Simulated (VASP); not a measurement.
# Ca (P6_3/mmc) in VASP: single point with LDA

Aim: the single point of Ca with LDA.

All numbers are computed with VASP 6.6.1; they aren't measurements. Logs are shortened: lines on timing, memory, paths and dates and some standing lists are left out, and cuts for length are marked.

**1. The cell of the first run**

It takes space group P6_3/mmc (No. 194, hexagonal). The conventional cell has a = 3.958 Å, b = 3.958 Å, c = 12.869 Å, α = 90.00°, β = 90.00°, γ = 120.00°. Within 5.2 Å of Ca (site symmetry -3m) lie 12 Ca at 3.95 to 3.96 Å. Ca (site symmetry -6m2) has 12 Ca at 3.95 to 3.96 Å within 5.2 Å.

This isn't the form of Ca at room conditions, which is fcc.

**2. Single point, LDA**

INCAR reads:

```
SYSTEM = Ca
PREC     = Accurate       ! precision mode
ENCUT    = 500            ! plane-wave cutoff, eV
EDIFF    = 1E-6           ! SCF threshold, eV
ISMEAR   = -1             ! smearing method
SIGMA    = 0.1            ! smearing width, eV
LREAL    = .False.        ! projectors in reciprocal space
LASPH    = .True.         ! aspherical terms in the spheres
NELM     = 120            ! most SCF steps
ALGO     = Normal         ! electronic algorithm
ISIF     = 2              ! what is computed and relaxed
LWAVE    = .False.        ! write WAVECAR
LCHARG   = .False.        ! write CHGCAR
GGA      = CA             ! functional
NBANDS   = 28             ! bands
GGA_COMPAT= .False.
```

KPOINTS reads:

```
Automatic mesh
0
Gamma
  7 7 2
  0 0 0
```

POSCAR reads:

```
Ca
1.0
    3.9575547800      0.0000000000      0.0000000000
   -1.9787773900      3.4273429763      0.0000000000
    0.0000000000      0.0000000000     12.8694210400
Ca
4
Direct
    0.0000000000      0.0000000000      0.0000000000
    0.0000000000      0.0000000000      0.5000000000
    0.3333333333      0.6666666667      0.2500000000
    0.6666666667      0.3333333333      0.7500000000
```

Potentials or basis: VASP PAW LDA potentials, release 64 (Ca_sv).

The run is started by

```sh
$ cat potpaw_LDA.64/Ca_sv/POTCAR > POTCAR
$ mpirun -np 1 vasp_std > vasp.out
```

OUTCAR:

```text
SYSTEM = Ca
   PREC = Accurate
   ENCUT = 500
   EDIFF = 1E-6
   ISMEAR = -1
   LREAL = .False.
   LASPH = .True.
   NELM = 120
   ISIF = 2
   GGA = CA

 ion  position               nearest neighbor table
   1  0.000  0.000  0.000-
   2  0.000  0.000  0.500-
   3  0.333  0.667  0.250-
   4  0.667  0.333  0.750-

  LATTYP: Found a hexagonal cell.
 ALAT       =     3.9575547800
 C/A-ratio  =     3.2518617569

  Lattice vectors:

 A1 = (   3.9575547800,   0.0000000000,   0.0000000000)
 A2 = (  -1.9787773900,   3.4273429763,   0.0000000000)
 A3 = (   0.0000000000,   0.0000000000,  12.8694210400)

Analysis of symmetry for initial positions (statically):
=====================================================================
 Subroutine PRICEL returns:
 Original cell was already a primitive cell.

 Routine SETGRP: Setting up the symmetry group for a
 hexagonal supercell.

 Subroutine GETGRP returns: Found 24 space group operations
 (whereof 12 operations were pure point group operations)
 out of a pool of 24 trial point group operations.

The static configuration has the point symmetry D_3d.
 The point group associated with its full space group is D_6h.

Analysis of symmetry for dynamics (positions and initial velocities):
=====================================================================
 Subroutine PRICEL returns:
 Original cell was already a primitive cell.

 Routine SETGRP: Setting up the symmetry group for a
 hexagonal supercell.

 Subroutine GETGRP returns: Found 24 space group operations
 (whereof 12 operations were pure point group operations)
 out of a pool of 24 trial point group operations.

The dynamic configuration has the point symmetry D_3d.
 The point group associated with its full space group is D_6h.

 Subroutine INISYM returns: Found 24 space group operations
 (whereof 12 operations are pure point group operations),
 and found     1 'primitive' translations

----------------------------------------------------------------------------------------

                                     Primitive cell

  volume of cell :     174.5595

  direct lattice vectors                    reciprocal lattice vectors
[... 77 lines left out ...]
   LNONCOLLINEAR =      F non collinear calculations
   LSORBIT =      F    spin-orbit coupling
   LASPH  =      T    aspherical Exc in radial PAW
   ENCUT  =  500.0 eV  36.75 Ry    6.06 a.u.   7.22  7.22 23.46*2*pi/ulx,y,z
   NELM   =    120;   NELMIN=  2; NELMDL= -5     # of ELM steps
   EDIFF  = 0.1E-05   stopping-criterion for ELM
   LREAL  =      F    real-space projection
   EDIFFG = 0.1E-04   stopping-criterion for IOM
   NSW    =      0    number of steps for IOM
   IBRION =     -1    ionic relax: 0-MD 1-quasi-New 2-CG
   NFREE  =      0    steps in history (QN), initial steepest desc. (CG)
   ISIF   =      2    stress and relaxation
   ISYM   =      2    0-nonsym 1-usesym 2-fastsym
   POTIM  = 0.5000    time-step for ionic-motion
   TEBEG  =    0.0;   TEEND  =   0.0 temperature during run
   PSTRESS=    0.0 pullay stress
   NELECT =      40.0000    total number of electrons
   NUPDOWN=      -1.0000    fix difference up-down
   EMIN   =  10.00;   EMAX   =-10.00  energy-range for DOS
   EFERMI =   0.00;   METHOD = LEGACY
   ISMEAR =    -1;   SIGMA  =   0.10  broadening in eV -4-tet -1-fermi 0-gaus
   EFERMI_NEDOS =   21; number of points for ismear=-14 and -15
   IALGO  =     38    algorithm
   IMIX   =      4    mixing-type and parameters
     AMIX     =   0.40;   BMIX     =  1.00
     AMIX_MAG =   1.60;   BMIX_MAG =  1.00
  volume/ion in A,a.u.               =      43.64       294.50
  Fermi-wavevector in a.u.,A,eV,Ry     =   1.001798  1.893124 13.654807  1.003600
  Thomas-Fermi vector in A             =   2.134244
   LORBIT       =      0    0 simple, 1 ext, 2 COOP (PROOUT), +10 PAW based schemes
   GGA     = CA    functional components
   LHFCALC =     F    Hartree Fock is set to
   AEXX    =    0.0000 exact exchange contribution
   IVDW    =     0    specifies the selected vdW correction
   LEPSILON=     F    determine dielectric tensor
   LRPA    =     F    only Hartree local field effects (RPA)
 non-spin polarized calculation
  energy-cutoff  :      500.00
  volume of cell :      174.56
 maximum number of plane-waves:      4455
 NGX is ok and might be reduce to    30

 number of electron      39.9999994 magnetization

 Free energy of the ion-electron system (eV)
  ---------------------------------------------------
  ext. energy  EPLUGINS =         0.00000000
  ---------------------------------------------------
  free energy    TOTEN  =        -8.75037181 eV

  energy without entropy =       -8.57516129  energy(sigma->0) =       -8.66276655

 E-fermi :   1.6700     XC(G=0):  -7.8552

 val. band max:        1.6423277278   @ k =   0.1429   0.1429   0.0000
 cond. band min:       1.6718898910   @ k =   0.2857   0.0000   0.0000
 fundamental gap:      0.0295621632
 Fermi energy:         1.6699735599

 k-point     1 :       0.0000    0.0000    0.0000
  band No.  band energies     occupation
      1     -39.9792      2.00000
      2     -39.9753      2.00000
      3     -39.9689      2.00000
      4     -39.9650      2.00000
      5     -21.3167      2.00000
      6     -21.2546      2.00000
[... 485 lines left out ...]
     27       2.8636      0.00001
     28       2.8636      0.00001

------------------------ aborting loop because EDIFF is reached ----------------------------------------

  FORCE on cell =-STRESS in cart. coord.  units (eV):
  Direction    XX          YY          ZZ          XY          YZ          ZX
  --------------------------------------------------------------------------------------
  -------------------------------------------------------------------------------------
  Total       -2.4177506     -2.4177506     -1.9017542      0.0000000      0.0000000     -0.0000000
  in kB      -22.1910864    -22.1910864    -17.4550648      0.0000000      0.0000000     -0.0000000
  external PRESSURE =     -20.6124125 kB  Pullay stress =       0.0000000 kB

 VOLUME and BASIS-vectors are now :
 -----------------------------------------------------------------------------
  energy-cutoff  :      500.00
  volume of cell :      174.56
      direct lattice vectors                 reciprocal lattice vectors
     3.957554780  0.000000000  0.000000000     0.252681278  0.145885604  0.000000000
    -1.978777390  3.427342976  0.000000000     0.000000000  0.291771208  0.000000000
     0.000000000  0.000000000 12.869421040     0.000000000  0.000000000  0.077703573

 POSITION                                       TOTAL-FORCE (eV/Angst)
 -----------------------------------------------------------------------------------
      0.00000      0.00000      0.00000         0.000000      0.000000     -0.000000
      0.00000      0.00000      6.43471         0.000000      0.000000     -0.000000
     -0.00000      2.28490      3.21736        -0.000000      0.000000     -0.000000
      1.97878      1.14245      9.65207         0.000000     -0.000000      0.000000
 -----------------------------------------------------------------------------------
    total drift:                               -0.000000      0.000000      0.000000

  FREE ENERGIE OF THE ION-ELECTRON SYSTEM (eV)
  ---------------------------------------------------
  free  energy   TOTEN  =        -8.7503718137 eV

  energy  without entropy=       -8.5751612890  energy(sigma->0) =       -8.66276655
```

stdout:

```text
POSCAR found type information on POSCAR Ca
 POSCAR found :  1 types and       4 ions
 scaLAPACK will be used
 LDA part: xc-table for (Slater(with rela. corr.)+CA(PZ))
 , standard interpolation
 POSCAR, INCAR and KPOINTS ok, starting setup
 FFT: planning ... GRIDC
 FFT: planning ... GRID_SOFT
 FFT: planning ... GRID
 WAVECAR not read
 entering main loop
```

It took 58 s on 1 thread of Intel Xeon Platinum 8259CL at 2.50GHz (Skylake/Cascade Lake), shared host; peak memory 0.24 GiB.

Results:

* Free energy: -8.7504 eV
* Pressure: -2.1 GPa
* Band gap on the k mesh: zero (bands 20 and 21 overlap by 0.26 eV)

Stress tensor (GPa, compression positive):
```
-2.22  0.00  0.00
 0.00 -2.22  0.00
 0.00  0.00 -1.75
```

Levels at points of the mesh, in eV from the Fermi level:
```csv
k point,band 18,band 19,band 20,band 21,band 22,band 23
"(0.00, 0.00, 0.00)",-2.98,-2.97,-1.03,-0.12,1.33,1.34
"(0.00, 0.00, 0.50)",-3.72,-1.90,-1.90,0.56,0.56,1.92
```

The gap in the log of VASP goes by the Fermi energy; the results here count the filled bands.